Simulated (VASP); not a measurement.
A run of VASP 6.6.1:

The input INCAR:

```
SYSTEM = CaS
PREC     = Accurate       ! precision mode
ENCUT    = 500            ! plane-wave cutoff, eV
EDIFF    = 1E-6           ! SCF threshold, eV
ISMEAR   = -1             ! smearing method
SIGMA    = 0.05           ! smearing width, eV
LREAL    = .FALSE.        ! projectors in reciprocal space
LASPH    = .TRUE.         ! aspherical terms in the spheres
NELM     = 120            ! most SCF steps
ALGO     = Normal         ! electronic algorithm
ISIF     = 2              ! what is computed and relaxed
LWAVE    = .FALSE.        ! write WAVECAR
LCHARG   = .FALSE.        ! write CHGCAR
GGA      = PS             ! functional
NBANDS   = 15             ! bands
GGA_COMPAT= .FALSE.
```

File KPOINTS:

```
regular mesh
0
G
  8 8 8
  0 0 0
```

Contents of POSCAR:

```
CaS
1.0
    0.0000000000      2.7849633071      2.7849633071
    2.7849633071      0.0000000000      2.7849633071
    2.7849633071      2.7849633071      0.0000000000
Ca S
1 1
Direct
    0.0000000000      0.0000000000      0.0000000000
    0.5000000000      0.5000000000      0.5000000000
```

Potentials or basis: VASP PAW PBE potentials, release 64 (Ca_sv, S).

Run with:

```bash
$ cat potpaw_PBE.64/Ca_sv/POTCAR potpaw_PBE.64/S/POTCAR > POTCAR
$ mpirun -np 1 vasp_std > vasp.out
```

Hardware: 1 thread of Intel(R) Xeon(R) Platinum 8375C CPU @ 2.90GHz (Ice Lake), with other jobs on the host.

Question: How long does it take, and how much memory?

Answer: Wall time 20 s on 1 thread of Intel(R) Xeon(R) Platinum 8375C CPU @ 2.90GHz (Ice Lake), on a shared host, peak memory 0.17 GiB. Counts: scf iterations 12, k points 29.
